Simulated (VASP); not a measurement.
# Cr (P6/mmm) in VASP: single point with PBE

Aim: the single point of Cr with PBE.

Program: VASP 6.6.1. These are calculated values, not measurements. Logs are shortened: lines on timing, memory, paths and dates and some standing lists are left out, and cuts for length are marked.

## (1) The cell of the first run

Symmetry: P6/mmm, No. 191, hexagonal system. The conventional cell has a = 2.198 Å, b = 2.198 Å, c = 1.960 Å, α = 90.00°, β = 90.00°, γ = 120.00°. Within 2.6 Å of Cr (site symmetry 6/mmm) lie 8 Cr at 1.96 to 2.20 Å.

This isn't the form of Cr at room conditions, which is bcc.

## (2) Single point, PBE, collinear spin, ferromagnetic start

Contents of INCAR:

```
ALGO = Normal
EDIFF = 1E-6
ENCUT = 700
GGA = PE
GGA_COMPAT = F
ISIF = 2
ISMEAR = -1
ISPIN = 2
LASPH = T
LCHARG = T
LELF = T
LMAXMIX = 4
LORBIT = 11
LREAL = F
LVHAR = T
LWAVE = F
MAGMOM = 2
NBANDS = 17
NELM = 200
PREC = Accurate
SIGMA = 0.05
```

Contents of KPOINTS:

```
k-points
0
Gamma
  20 20 18
```

Contents of POSCAR:

```
Cr
1.0
    2.1975932221      0.0000000000      0.0000000000
   -1.0987966111      1.9031715575      0.0000000000
    0.0000000000      0.0000000000      1.9601474648
Cr
1
Direct
    0.0000000000      0.0000000000      0.0000000000
```

Potentials or basis: VASP PAW PBE potentials, release 64 (Cr_sv).

The run is started by

```console
> cat potpaw_PBE.64/Cr_sv/POTCAR > POTCAR
> mpirun -np 1 vasp_std > vasp.out
```

OUTCAR:

```text
EDIFF = 1E-6
   ENCUT = 700
   GGA = PE
   ISIF = 2
   ISMEAR = -1
   ISPIN = 2
   LASPH = T
   LORBIT = 11
   LREAL = F
   NELM = 200
   PREC = Accurate

 ion  position               nearest neighbor table
   1  0.000  0.000  0.000-

  LATTYP: Found a hexagonal cell.
 ALAT       =     2.1975932221
 C/A-ratio  =     0.8919519068

  Lattice vectors:

 A1 = (   2.1975932221,   0.0000000000,   0.0000000000)
 A2 = (  -1.0987966111,   1.9031715575,   0.0000000000)
 A3 = (   0.0000000000,   0.0000000000,   1.9601474648)

Analysis of symmetry for initial positions (statically):
=====================================================================
 Subroutine PRICEL returns:
 Original cell was already a primitive cell.

 Routine SETGRP: Setting up the symmetry group for a
 hexagonal supercell.

 Subroutine GETGRP returns: Found 24 space group operations
 (whereof 24 operations were pure point group operations)
 out of a pool of 24 trial point group operations.

The static configuration has the point symmetry D_6h.

Analysis of symmetry for dynamics (positions and initial velocities):
=====================================================================
 Subroutine PRICEL returns:
 Original cell was already a primitive cell.

 Routine SETGRP: Setting up the symmetry group for a
 hexagonal supercell.

 Subroutine GETGRP returns: Found 24 space group operations
 (whereof 24 operations were pure point group operations)
 out of a pool of 24 trial point group operations.

The dynamic configuration has the point symmetry D_6h.

Analysis of structural, dynamic, and magnetic symmetry:
=====================================================================
 Subroutine PRICEL returns:
 Original cell was already a primitive cell.

 Routine SETGRP: Setting up the symmetry group for a
 hexagonal supercell.

 Subroutine GETGRP returns: Found 24 space group operations
 (whereof 24 operations were pure point group operations)
 out of a pool of 24 trial point group operations.

The overall configuration has the point symmetry D_6h.

 Subroutine INISYM returns: Found 24 space group operations
 (whereof 24 operations are pure point group operations),
 and found     1 'primitive' translations

----------------------------------------------------------------------------------------

                                     Primitive cell

[... 101 lines left out ...]
   EMIN   =  10.00;   EMAX   =-10.00  energy-range for DOS
   EFERMI =   0.00;   METHOD = LEGACY
   ISMEAR =    -1;   SIGMA  =   0.05  broadening in eV -4-tet -1-fermi 0-gaus
   EFERMI_NEDOS =   21; number of points for ismear=-14 and -15
   IALGO  =     38    algorithm
   IMIX   =      4    mixing-type and parameters
     AMIX     =   0.40;   BMIX     =  1.00
     AMIX_MAG =   1.60;   BMIX_MAG =  1.00
  volume/ion in A,a.u.               =       8.20        55.32
  Fermi-wavevector in a.u.,A,eV,Ry     =   1.956799  3.697814 52.097547  3.829062
  Thomas-Fermi vector in A             =   2.982820
   LORBIT       =     11    0 simple, 1 ext, 2 COOP (PROOUT), +10 PAW based schemes
   GGA     = PE    functional components
   LHFCALC =     F    Hartree Fock is set to
   AEXX    =    0.0000 exact exchange contribution
   IVDW    =     0    specifies the selected vdW correction
   LEPSILON=     F    determine dielectric tensor
   LRPA    =     F    only Hartree local field effects (RPA)
 spin polarized calculation
  energy-cutoff  :      700.00
  volume of cell :        8.20
 maximum number of plane-waves:       358
 NGX is ok and might be reduce to    20

 number of electron      14.0000010 magnetization      -0.0175048

 number of electron      14.0000010 magnetization       0.0001144

 Free energy of the ion-electron system (eV)
  ---------------------------------------------------
  ext. energy  EPLUGINS =         0.00000000
  ---------------------------------------------------
  free energy    TOTEN  =        -7.13407272 eV

  energy without entropy =       -7.12627749  energy(sigma->0) =       -7.13017511

 E-fermi :  20.7129     XC(G=0): -15.7671

 val. band max:       20.7114285708   @ k =   0.4000   0.1000   0.2222
 cond. band min:      20.7212661332   @ k =   0.2000  -0.0000   0.4444
 fundamental gap:      0.0098375623
 Fermi energy:        20.7128560109

 spin component 1

 k-point     1 :       0.0000    0.0000    0.0000
  band No.  band energies     occupation
      1     -51.5898      1.00000
      2     -21.1729      1.00000
      3     -21.1729      1.00000
      4     -20.5321      1.00000
      5      12.1819      1.00000
      6      15.3898      1.00000
[... 459 lines left out ...]
      6      16.4419      1.00000
[... 9 lines left out ...]
     16      62.1285      0.00000
     17      65.2629      0.00000

 [... further k-points ...]

 spin component 2

 k-point     1 :       0.0000    0.0000    0.0000
  band No.  band energies     occupation
      1     -51.5893      1.00000
      2     -21.1724      1.00000
      3     -21.1724      1.00000
      4     -20.5316      1.00000
      5      12.1821      1.00000
      6      15.3898      1.00000
[... 459 lines left out ...]
      6      16.4418      1.00000
[... 9 lines left out ...]
     16      62.1282      0.00000
     17      65.2630      0.00000

 [... further k-points ...]

------------------------ aborting loop because EDIFF is reached ----------------------------------------

  FORCE on cell =-STRESS in cart. coord.  units (eV):
  Direction    XX          YY          ZZ          XY          YZ          ZX
  --------------------------------------------------------------------------------------
  -------------------------------------------------------------------------------------
  Total        9.6839602      9.6839602      9.7175562     -0.0000000      0.0000000     -0.0000000
  in kB     1892.5596997   1892.5596997   1899.1254395     -0.0000000      0.0000000     -0.0000000
  external PRESSURE =    1894.7482796 kB  Pullay stress =       0.0000000 kB

 VOLUME and BASIS-vectors are now :
 -----------------------------------------------------------------------------
  energy-cutoff  :      700.00
  volume of cell :        8.20
      direct lattice vectors                 reciprocal lattice vectors
     2.197593222  0.000000000  0.000000000     0.455043267  0.262719353  0.000000000
    -1.098796611  1.903171558  0.000000000     0.000000000  0.525438706  0.000000000
     0.000000000  0.000000000  1.960147465     0.000000000  0.000000000  0.510165698

 POSITION                                       TOTAL-FORCE (eV/Angst)
 -----------------------------------------------------------------------------------
      0.00000      0.00000      0.00000         0.000000      0.000000      0.000000
 -----------------------------------------------------------------------------------
    total drift:                                0.000000      0.000000      0.000000

  FREE ENERGIE OF THE ION-ELECTRON SYSTEM (eV)
  ---------------------------------------------------
  free  energy   TOTEN  =        -7.1340727229 eV

  energy  without entropy=       -7.1262774883  energy(sigma->0) =       -7.13017511

 total charge

# of ion       s       p       d       tot
------------------------------------------
    1        2.270   6.057   4.118  12.445

 magnetization (x)

# of ion       s       p       d       tot
------------------------------------------
    1        0.000  -0.000   0.000   0.000
```

stdout:

```text
POSCAR found type information on POSCAR Cr
 POSCAR found :  1 types and       1 ions
 scaLAPACK will be used
 LDA part: xc-table for (Slater+PW92), standard interpolation
 POSCAR, INCAR and KPOINTS ok, starting setup
 FFT: planning ... GRIDC
 FFT: planning ... GRID_SOFT
 FFT: planning ... GRID
 WAVECAR not read
 entering main loop
```

Run time: 78 s. Hardware: 1 thread of Intel Xeon 6975P-C (Granite Rapids), shared host; peak memory 0.24 GiB.

What came out:

| Quantity | Value |
| --- | --- |
| Free energy | -7.1341 eV |
| Pressure | 189.5 GPa |
| Band gap on the k mesh | zero (filled and empty bands overlap) |
| Net moment | 0.00 μB per cell |
| Valence electrons inside the program's atomic spheres | Cr 12.45 |

Stress tensor (GPa, compression positive):
```
189.26   0.00   0.00
  0.00 189.26   0.00
  0.00   0.00 189.91
```

Caveat: the cell stands under pressure; the moments typed at the start vanished in this run.
